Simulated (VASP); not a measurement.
Input of a VASP 6.6.1 run:

Contents of INCAR:

```
SYSTEM = Yb
PREC     = Accurate       ! precision mode
ENCUT    = 600            ! plane-wave cutoff, eV
EDIFF    = 1E-6           ! SCF threshold, eV
ISMEAR   = -1             ! smearing method
SIGMA    = 0.1            ! smearing width, eV
LREAL    = .False.        ! projectors in reciprocal space
LASPH    = .True.         ! aspherical terms in the spheres
NELM     = 200            ! most SCF steps
ALGO     = Normal         ! electronic algorithm
ISIF     = 2              ! what is computed and relaxed
LWAVE    = .False.        ! write WAVECAR
LCHARG   = .True.         ! write CHGCAR
GGA      = B5             ! functional
ALDAX    = 1.0          
AGGAX    = 1.0          
AGGAC    = 1.0          
ALDAC    = 0.0          
LELF     = .True.         ! ELF
LVHAR    = .True.       
NBANDS   = 18             ! bands
GGA_COMPAT= .False.      
LMAXMIX  = 6              ! l up to which the mixer works
```

The input KPOINTS:

```
regular mesh
0
Gamma
  10 10 10
  0 0 0
```

File POSCAR:

```
Yb
1.0
    3.6316171828      0.0000000000      0.0000000000
    0.0000000000      3.6316171828      0.0000000000
    0.0000000000      0.0000000000      3.6316171828
Yb
1
Direct
    0.0000000000      0.0000000000      0.0000000000
```

Potentials or basis: VASP PAW PBE potentials, release 64 (Yb).

Command:

```bash
$ cat potpaw_PBE.64/Yb/POTCAR > POTCAR
$ mpirun -np 1 vasp_std > vasp.out
```

Q: Predict the pressure.

A: -0.8 GPa.

Q: Predict the band gap on the k mesh.

A: Zero (bands 12 and 13 overlap by 0.88 eV).

Caveat: the PAW data sets were made with another functional, which shifts forces and pressure a little; spin-orbit coupling is left out, which moves the levels of the heavy elements. Spin polarisation is off, so any magnetic state and its effect on volume and gap are missing.

Time and hardware: the BLYP single point behind this took 5.4 min on one MPI rank of Intel Xeon (Emerald Rapids). The host was shared with other jobs, which can slow a run.
